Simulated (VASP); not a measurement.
# Mo (Im-3m) in VASP: single point with PBE

Aim: the single point of Mo with PBE.

All numbers are computed with VASP 6.6.1; they aren't measurements. Logs are shortened: lines on timing, memory, paths and dates and some standing lists are left out, and cuts for length are marked.

**1. The cell of the first run**

Symmetry: Im-3m, No. 229, cubic system. Conventional cell: a = 3.129 Å, b = 3.129 Å, c = 3.129 Å, α = 90.00°, β = 90.00°, γ = 90.00°. Within 3.6 Å of Mo (site symmetry m-3m) lie 14 Mo at 2.71 to 3.13 Å.

**2. Single point, PBE (15.32 Å³/atom)**

INCAR reads:

```
SYSTEM = Mo
  PREC = Accurate
  ENCUT = 500
  EDIFF = 1E-6
  ISMEAR = 0
  SIGMA = 0.3
  LREAL = .FALSE.
  LASPH = .TRUE.
  NELM = 120
  ALGO = Normal
  ISIF = 2
  LWAVE = .FALSE.
  LCHARG = .FALSE.
  GGA = PE
  NBANDS = 13
  GGA_COMPAT = .FALSE.
```

KPOINTS reads:

```
Automatic mesh
0
G
  18 18 18
  0 0 0
```

POSCAR reads:

```
Mo
1.0
   -1.5646825989      1.5646825989      1.5646825989
    1.5646825989     -1.5646825989      1.5646825989
    1.5646825989      1.5646825989     -1.5646825989
Mo
1
Direct
    0.0000000000      0.0000000000      0.0000000000
```

Potentials or basis: VASP PAW PBE potentials, release 64 (Mo_sv).

Run with:

```bash
cat potpaw_PBE.64/Mo_sv/POTCAR > POTCAR
mpirun -np 1 vasp_std > vasp.out
```

OUTCAR:

```text
SYSTEM = Mo
   PREC = Accurate
   ENCUT = 500
   EDIFF = 1E-6
   ISMEAR = 0
   LREAL = .FALSE.
   LASPH = .TRUE.
   NELM = 120
   ISIF = 2
   GGA = PE

 ion  position               nearest neighbor table
   1  0.000  0.000  0.000-

  LATTYP: Found a body centered cubic cell.
 ALAT       =     3.1293651978

  Lattice vectors:

 A1 = (  -1.5646825989,   1.5646825989,   1.5646825989)
 A2 = (   1.5646825989,  -1.5646825989,   1.5646825989)
 A3 = (   1.5646825989,   1.5646825989,  -1.5646825989)

Analysis of symmetry for initial positions (statically):
=====================================================================
 Subroutine PRICEL returns:
 Original cell was already a primitive cell.

 Routine SETGRP: Setting up the symmetry group for a
 body centered cubic supercell.

 Subroutine GETGRP returns: Found 48 space group operations
 (whereof 48 operations were pure point group operations)
 out of a pool of 48 trial point group operations.

The static configuration has the point symmetry O_h .

Analysis of symmetry for dynamics (positions and initial velocities):
=====================================================================
 Subroutine PRICEL returns:
 Original cell was already a primitive cell.

 Routine SETGRP: Setting up the symmetry group for a
 body centered cubic supercell.

 Subroutine GETGRP returns: Found 48 space group operations
 (whereof 48 operations were pure point group operations)
 out of a pool of 48 trial point group operations.

The dynamic configuration has the point symmetry O_h .

 Subroutine INISYM returns: Found 48 space group operations
 (whereof 48 operations are pure point group operations),
 and found     1 'primitive' translations

----------------------------------------------------------------------------------------

                                     Primitive cell

  volume of cell :      15.3228

  direct lattice vectors                    reciprocal lattice vectors
    -1.564682599  1.564682599  1.564682599     0.000000000  0.319553627  0.319553627
     1.564682599 -1.564682599  1.564682599     0.319553627  0.000000000  0.319553627
     1.564682599  1.564682599 -1.564682599     0.319553627  0.319553627  0.000000000

  length of vectors
     2.710109759  2.710109759  2.710109759     0.451917074  0.451917074  0.451917074

  position of ions in fractional coordinates (direct lattice)
     0.000000000  0.000000000  0.000000000

  ion indices of the primitive-cell ions
   primitive index   ion index
                 1           1

----------------------------------------------------------------------------------------

 KPOINTS: Automatic mesh

Automatic generation of k-mesh.
 Grid dimensions read from file:
 generate k-points for:   18   18   18

 Generating k-lattice:

  Cartesian coordinates                     Fractional coordinates (reciprocal lattice)
     0.000000000  0.017752979  0.017752979     0.055555556  0.000000000  0.000000000
     0.017752979  0.000000000  0.017752979     0.000000000  0.055555556  0.000000000
     0.017752979  0.017752979  0.000000000     0.000000000  0.000000000  0.055555556

  Length of vectors
     0.025106504  0.025106504  0.025106504

  Shift w.r.t. Gamma in fractional coordinates (k-lattice)
     0.000000000  0.000000000  0.000000000

 Subroutine IBZKPT returns following result:
 ===========================================

 Found    195 irreducible k-points:

 Following reciprocal coordinates:
            Coordinates               Weight
  0.000000  0.000000  0.000000      1.000000
  0.055556  0.000000  0.000000     12.000000
  0.111111  0.000000  0.000000     12.000000
  0.166667  0.000000  0.000000     12.000000
  0.222222  0.000000  0.000000     12.000000
  0.277778  0.000000  0.000000     12.000000
[... 16 lines left out ...]
  0.333333  0.111111  0.000000     48.000000
  0.388889  0.111111 -0.000000     48.000000
 [... further k-points ...]
   k-points           NKPTS =    195   k-points in BZ     NKDIM =    195   number of bands    NBANDS=     13
   number of dos      NEDOS =    301   number of ions     NIONS =      1
   total plane-waves  NPLWV =   8000
   dimension x,y,z NGX =    20 NGY =   20 NGZ =   20
   dimension x,y,z NGXF=    40 NGYF=   40 NGZF=   40
   ions per type =               1
   NGX,Y,Z   is equivalent  to a cutoff of  12.27, 12.27, 12.27 a.u.
   NGXF,Y,Z  is equivalent  to a cutoff of  24.54, 24.54, 24.54 a.u.
 SYSTEM =  Mo
   PREC   = accura    normal or accurate (medium, high low for compatibility)
   ISTART =      0    job   : 0-new  1-cont  2-samecut
   ICHARG =      2    charge: 1-file 2-atom 10-const
   ISPIN  =      1    spin polarized calculation?
   LNONCOLLINEAR =      F non collinear calculations
   LSORBIT =      F    spin-orbit coupling
   LASPH  =      T    aspherical Exc in radial PAW
   ENCUT  =  500.0 eV  36.75 Ry    6.06 a.u.   4.94  4.94  4.94*2*pi/ulx,y,z
   NELM   =    120;   NELMIN=  2; NELMDL= -5     # of ELM steps
   EDIFF  = 0.1E-05   stopping-criterion for ELM
   LREAL  =      F    real-space projection
   EDIFFG = 0.1E-04   stopping-criterion for IOM
   NSW    =      0    number of steps for IOM
   IBRION =     -1    ionic relax: 0-MD 1-quasi-New 2-CG
   NFREE  =      0    steps in history (QN), initial steepest desc. (CG)
   ISIF   =      2    stress and relaxation
   ISYM   =      2    0-nonsym 1-usesym 2-fastsym
   POTIM  = 0.5000    time-step for ionic-motion
   TEBEG  =    0.0;   TEEND  =   0.0 temperature during run
   PSTRESS=    0.0 pullay stress
   NELECT =      14.0000    total number of electrons
   NUPDOWN=      -1.0000    fix difference up-down
   EMIN   =  10.00;   EMAX   =-10.00  energy-range for DOS
   EFERMI =   0.00;   METHOD = LEGACY
   ISMEAR =     0;   SIGMA  =   0.30  broadening in eV -4-tet -1-fermi 0-gaus
   EFERMI_NEDOS =   21; number of points for ismear=-14 and -15
   IALGO  =     38    algorithm
   IMIX   =      4    mixing-type and parameters
     AMIX     =   0.40;   BMIX     =  1.00
     AMIX_MAG =   1.60;   BMIX_MAG =  1.00
  volume/ion in A,a.u.               =      15.32       103.40
  Fermi-wavevector in a.u.,A,eV,Ry     =   1.588564  3.001950 34.334767  2.523534
  Thomas-Fermi vector in A             =   2.687548
   LORBIT       =      0    0 simple, 1 ext, 2 COOP (PROOUT), +10 PAW based schemes
   GGA     = PE    functional components
   LHFCALC =     F    Hartree Fock is set to
   AEXX    =    0.0000 exact exchange contribution
   IVDW    =     0    specifies the selected vdW correction
   LEPSILON=     F    determine dielectric tensor
   LRPA    =     F    only Hartree local field effects (RPA)
 non-spin polarized calculation
 Gauss-broadening in eV      SIGMA  =   0.30
  energy-cutoff  :      500.00
  volume of cell :       15.32
 maximum number of plane-waves:       402
   NGX =  9   NGY =  9   NGZ =  9

 number of electron      13.9999998 magnetization

 Free energy of the ion-electron system (eV)
  ---------------------------------------------------
  ext. energy  EPLUGINS =         0.00000000
  ---------------------------------------------------
  free energy    TOTEN  =       -10.93404222 eV

  energy without entropy =      -10.90402033  energy(sigma->0) =      -10.91903128

 E-fermi :  12.9237     XC(G=0): -13.5032

 val. band max:       12.8837872677   @ k =  -0.4444   0.5000   0.2778
 cond. band min:      12.9382139767   @ k =  -0.3889   0.4444   0.2778
 fundamental gap:      0.0544267090
 Fermi energy:        12.9237419678

 k-point     1 :       0.0000    0.0000    0.0000
  band No.  band energies     occupation
      1     -48.3638      2.00000
      2     -21.5827      2.00000
      3     -21.5827      2.00000
      4     -21.5827      2.00000
      5       5.6172      2.00000
      6      11.5159      2.00000
      7      11.5159      2.00000
      8      11.5159      2.00000
      9      14.6168      0.00000
     10      14.6168      0.00000
     11      27.7790      0.00000
     12      27.7790      0.00000
     13      27.7790      0.00000

 k-point     2 :       0.0556    0.0000    0.0000
  band No.  band energies     occupation
      1     -48.3554      2.00000
      2     -21.6311      2.00000
      3     -21.5976      2.00000
      4     -21.5831      2.00000
      5       5.7576      2.00000
      6      11.4358      2.00000
      7      11.5031      2.00000
      8      11.6477      2.00000
      9      14.4959      0.00000
     10      14.6184      0.00000
     11      27.8870      0.00000
     12      28.0157      0.00000
     13      28.0660      0.00000

 k-point     3 :       0.1111    0.0000    0.0000
  band No.  band energies     occupation
      1     -48.3310      2.00000
      2     -21.7689      2.00000
      3     -21.6401      2.00000
      4     -21.5842      2.00000
      5       6.1576      2.00000
      6      11.2132      2.00000
      7      11.4467      2.00000
      8      12.0378      1.99997
      9      14.2306      0.00000
     10      14.6290      0.00000
     11      28.1475      0.00000
     12      28.7055      0.00000
     13      28.7833      0.00000

 k-point     4 :       0.1667    0.0000    0.0000
  band No.  band energies     occupation
      1     -48.2934      2.00000
      2     -21.9763      2.00000
      3     -21.7046      2.00000
      4     -21.5859      2.00000
      5       6.7443      2.00000
      6      10.8934      2.00000
      7      11.3300      2.00000
      8      12.6694      1.76942
      9      14.0253      0.00000
     10      14.6620      0.00000
     11      28.3416      0.00000
     12      29.5107      0.00000
     13      29.7956      0.00000

 k-point     5 :       0.2222    0.0000    0.0000
  band No.  band energies     occupation
      1     -48.2469      2.00000
      2     -22.2250      2.00000
      3     -21.7828      2.00000
      4     -21.5881      2.00000
      5       7.3608      2.00000
      6      10.5306      2.00000
      7      11.2598      2.00000
      8      13.5130      0.00547
      9      14.0114      0.00000
     10      14.7310      0.00000
     11      28.1260      0.00000
     12      29.6253      0.00000
     13      31.2170      0.00000

 k-point     6 :       0.2778    0.0000    0.0000
  band No.  band energies     occupation
      1     -48.1971      2.00000
      2     -22.4832      2.00000
      3     -21.8650      2.00000
      4     -21.5904      2.00000
      5       7.7562      2.00000
      6      10.1741      2.00000
      7      11.5142      2.00000
      8      14.1710      0.00000
      9      14.5209      0.00000
     10      14.8421      0.00000
     11      27.4118      0.00000
     12      28.8558      0.00000
     13      32.8928      0.00000

 k-point     7 :       0.3333    0.0000    0.0000
  band No.  band energies     occupation
      1     -48.1498      2.00000
      2     -22.7203      2.00000
      3     -21.9412      2.00000
      4     -21.5926      2.00000
      5       7.8046      2.00000
      6       9.8621      2.00000
      7      12.2385      1.99876
      8      14.4168      0.00000
      9      14.9866      0.00000
     10      15.6168      0.00000
     11      26.4973      0.00000
     12      27.5926      0.00000
     13      34.2442      0.00000
[... 193 lines left out ...]
 k-point    20 :       0.1667    0.1111    0.0000
  band No.  band energies     occupation
      1     -48.2287      2.00000
      2     -22.2964      2.00000
      3     -21.7863      2.00000
      4     -21.6425      2.00000
      5       7.7026      2.00000
      6      10.5640      2.00000
      7      10.8211      2.00000
      8      13.7295      0.00015
      9      14.1045      0.00000
     10      14.9960      0.00000
     11      28.6894      0.00000
     12      29.3489      0.00000
     13      30.8187      0.00000

 k-point    21 :       0.2222    0.1111    0.0000
  band No.  band energies     occupation
      1     -48.1818      2.00000
      2     -22.5164      2.00000
      3     -21.8814      2.00000
      4     -21.6499      2.00000
      5       8.1298      2.00000
      6      10.2152      2.00000
      7      10.9688      2.00000
      8      13.8551      0.00001
      9      15.0655      0.00000
     10      15.2839      0.00000
     11      27.7559      0.00000
     12      28.8402      0.00000
     13      31.9750      0.00000

 k-point    22 :       0.2778    0.1111    0.0000
  band No.  band energies     occupation
      1     -48.1373      2.00000
      2     -22.7174      2.00000
      3     -21.9735      2.00000
      4     -21.6549      2.00000
      5       8.1899      2.00000
      6       9.9269      2.00000
      7      11.5437      2.00000
      8      14.1178      0.00000
      9      15.2625      0.00000
     10      16.4165      0.00000
     11      26.7310      0.00000
     12      27.7569      0.00000
     13      32.4122      0.00000

 k-point    23 :       0.3333    0.1111    0.0000
  band No.  band energies     occupation
      1     -48.1008      2.00000
      2     -22.8779      2.00000
      3     -22.0491      2.00000
      4     -21.6584      2.00000
      5       8.0451      2.00000
      6       9.7151      2.00000
      7      12.3166      1.99579
      8      14.3994      0.00000
      9      15.4397      0.00000
     10      17.5632      0.00000
     11      25.7852      0.00000
     12      26.5601      0.00000
     13      31.1323      0.00000

 k-point    24 :       0.3889    0.1111   -0.0000
  band No.  band energies     occupation
      1     -48.0768      2.00000
      2     -22.9813      2.00000
      3     -22.0984      2.00000
      4     -21.6606      2.00000
      5       7.8984      2.00000
      6       9.5851      2.00000
      7      12.9593      0.86697
      8      14.5254      0.00000
      9      15.7023      0.00000
     10      18.4621      0.00000
     11      24.9053      0.00000
     12      25.8059      0.00000
     13      30.1956      0.00000

 [... further k-points ...]
[... 5 lines left out ...]
  --------------------------------------------------------------------------------------
  -------------------------------------------------------------------------------------
  Total        0.8623582      0.8623582      0.8623582      0.0000000     -0.0000000      0.0000000
  in kB       90.1694753     90.1694753     90.1694753      0.0000000     -0.0000000      0.0000000
  external PRESSURE =      90.1694753 kB  Pullay stress =       0.0000000 kB

 VOLUME and BASIS-vectors are now :
 -----------------------------------------------------------------------------
  energy-cutoff  :      500.00
  volume of cell :       15.32
      direct lattice vectors                 reciprocal lattice vectors
    -1.564682599  1.564682599  1.564682599     0.000000000  0.319553627  0.319553627
     1.564682599 -1.564682599  1.564682599     0.319553627  0.000000000  0.319553627
     1.564682599  1.564682599 -1.564682599     0.319553627  0.319553627  0.000000000

 POSITION                                       TOTAL-FORCE (eV/Angst)
 -----------------------------------------------------------------------------------
      0.00000      0.00000      0.00000         0.000000     -0.000000     -0.000000
 -----------------------------------------------------------------------------------
    total drift:                                0.000000     -0.000000      0.000000

  FREE ENERGIE OF THE ION-ELECTRON SYSTEM (eV)
  ---------------------------------------------------
  free  energy   TOTEN  =       -10.9340422248 eV

  energy  without entropy=      -10.9040203321  energy(sigma->0) =      -10.91903128
```

Wall time 15 s (1 thread of Intel Xeon 8481C, shared host); peak memory 0.15 GiB.

Results:

```
Free energy            : -10.9340 eV
Pressure               : 9.0 GPa
Band gap on the k mesh : zero (bands 7 and 8 overlap by 5.50 eV)
```

Levels at points of the mesh, in eV from the Fermi level:
| k point | band 3 | band 4 | band 5 | band 6 | band 7 | band 8 | band 9 | band 10 | band 11 | band 12 |
| --- | --- | --- | --- | --- | --- | --- | --- | --- | --- | --- |
| (0.00, 0.00, 0.00) | -34.51 | -34.51 | -7.31 | -1.41 | -1.41 | -1.41 | 1.69 | 1.69 | 14.86 | 14.86 |
| (0.50, 0.00, 0.00) | -34.98 | -34.52 | -5.45 | -3.50 | 1.70 | 1.73 | 2.38 | 4.88 | 11.95 | 12.00 |
| (0.50, 0.50, 0.50) | -35.53 | -35.53 | -5.60 | -5.60 | 4.09 | 4.09 | 4.09 | 9.22 | 9.22 | 9.22 |

Caveat: the cell stands under pressure; so wide a smearing shifts energies and pressures.

The gap in the log of VASP goes by the Fermi energy; the results here count the filled bands.